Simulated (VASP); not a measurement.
C: single point with PBE

C, a slab with vacuum:

```
C
1.0
     2.46651    0.00000    0.00000
    -1.23325    2.13606    0.00000
     0.00000    0.00000   58.66555
C
8
Direct
  0.00000 0.00000 0.12784
  0.66667 0.33333 0.12785
  0.00000 0.00000 0.46251
  0.33333 0.66667 0.46251
  0.00000 0.00000 0.53749
  0.66667 0.33333 0.53749
  0.00000 0.00000 0.87216
  0.33333 0.66667 0.87215
```

```yaml
Program: VASP 6.6.1
Task: single point
Functional: PBE
Potentials_or_basis: VASP PAW PBE potentials, release 64 (C)
Cutoff: 520 eV
k_mesh: 15 × 15 × 1
Occupations: gaussian, width 0.1 eV
Spin: no spin polarisation
Dipole_correction: no
Further_INCAR_settings: ALGO = Normal; EDIFF = 1e-06; NBANDS = 26
```

```
Band gap on the k mesh : zero (filled and empty bands touch)
```

Forces on the atoms (eV/Å):
```
C    0.000  0.000  0.003
C    0.000  0.000 -0.003
C    0.000  0.000 -0.002
C    0.000  0.000  0.002
C    0.000  0.000  0.002
C    0.000  0.000 -0.002
C    0.000  0.000 -0.003
C    0.000  0.000  0.003
```

Levels at points of the mesh, in eV from the Fermi level:
| k point | band 14 | band 15 | band 16 | band 17 | band 18 | band 19 |
| --- | --- | --- | --- | --- | --- | --- |
| (0.00, 0.00, 0.00) | -3.05 | -3.05 | -3.05 | 3.18 | 3.25 | 3.27 |

Wall time 6.5 min on 1 thread of Intel(R) Xeon(R) Platinum 8259CL CPU @ 2.50GHz (Skylake/Cascade Lake), on a shared host, peak memory 0.45 GiB.

Caveat: there is no dipole correction, which matters where the two faces differ.
